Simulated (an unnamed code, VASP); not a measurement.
Two plane-wave programs on As

The input INCAR:

```
PREC     = Accurate       # precision mode
ENCUT    = 500            # plane-wave cutoff, eV
EDIFF    = 1E-6           # SCF threshold, eV
ISMEAR   = -1             # smearing method
SIGMA    = 0.1            # smearing width, eV
LREAL    = False          # projectors in reciprocal space
LASPH    = True           # aspherical terms in the spheres
NELM     = 120            # most SCF steps
ALGO     = Normal         # electronic algorithm
ISIF     = 2              # what is computed and relaxed
LWAVE    = False          # write WAVECAR
LCHARG   = False          # write CHGCAR
GGA      = CA             # functional
NBANDS   = 12             # bands
GGA_COMPAT= False
```

File KPOINTS:

```
Automatic mesh
0
Gamma
  4 4 4
```

The input POSCAR:

```
As
1.0
    1.8799878575      1.0854114956      3.3276505507
   -1.8799878575      1.0854114956      3.3276505507
    0.0000000000     -2.1708229912      3.3276505507
As
2
Direct
    0.7695128170      0.7695128170      0.7695128170
    0.2304871830      0.2304871830      0.2304871830
```

Input for the unnamed code:

```yaml
crystal:
  lattice:
    - [1.8799878575, 1.0854114956, 3.3276505507]
    - [-1.8799878575, 1.0854114956, 3.3276505507]
    - [0.0, -2.1708229912, 3.3276505507]
  atoms:
    - { symbol: As, position: [0.769512817, 0.769512817, 0.769512817] }
    - { symbol: As, position: [0.230487183, 0.230487183, 0.230487183] }
hamiltonian:
  xc: lda
  pseudopotentials:
    kind: paw
    paw:
      As: "pseudopotentials/As.paw"
basis:
  ecutwfc: 420
  fft_grid_basis: typed
kpoints:
  mp_grid: { grid: [4, 4, 4], shift: [0, 0, 0] }
magnetization:
  spin_polarized: false
scf:
  occupations: { method: fermi_dirac, width: 0.1 }
  lower_state_search: "off"
output:
  stress: true
```

Alike in both runs: task single point; functional LDA; k mesh 4 × 4 × 4; occupations fermi-dirac, width 0.1 eV; no spin polarisation.

|  | VASP | unnamed code |
| --- | --- | --- |
| version | VASP 6.6.1 | unnamed code |
| potentials or method | VASP PAW LDA potentials, release 64 (As), cutoff 500 eV | plane waves (420 eV) with PAW, scalar-relativistic |
| valence electrons in the cell | 10 | 30 |

```tsv
	VASP	unnamed code	unnamed code less VASP
pressure (GPa)	0.6	0.1	-0.45
traceless stress, the component that is largest in VASP (GPa)	-1.65	-1.54	+0.108
```

LDA's correlation is that of Perdew and Zunger in VASP and of Perdew and Wang (1992) in the unnamed code. VASP's potentials hold 10 valence electrons a cell and the unnamed code's 30, so a difference there can come from the potentials and not from the codes.

The k mesh is coarse, so the values compare programs but aren't converged.

Run times:

|  | unnamed code | VASP |
| --- | --- | --- |
| wall time | 0.46 s | not given |
| run on | 2 threads | 1 core |
| processor | Arm Neoverse V1 | Intel Xeon Platinum 8375C (Ice Lake) |
| launch command | `dft run input.yaml --threads 2 --pin off --max-ram 5120MiB --backend cpu --events-out ev --progress --plain --runs-dir out` | `mpirun -np 1 vasp_std > vasp.out` |

Each time is that of a single run on a host shared with other jobs, which can slow it. A run may also have computed things that aren't shown. The unnamed code was a development build.
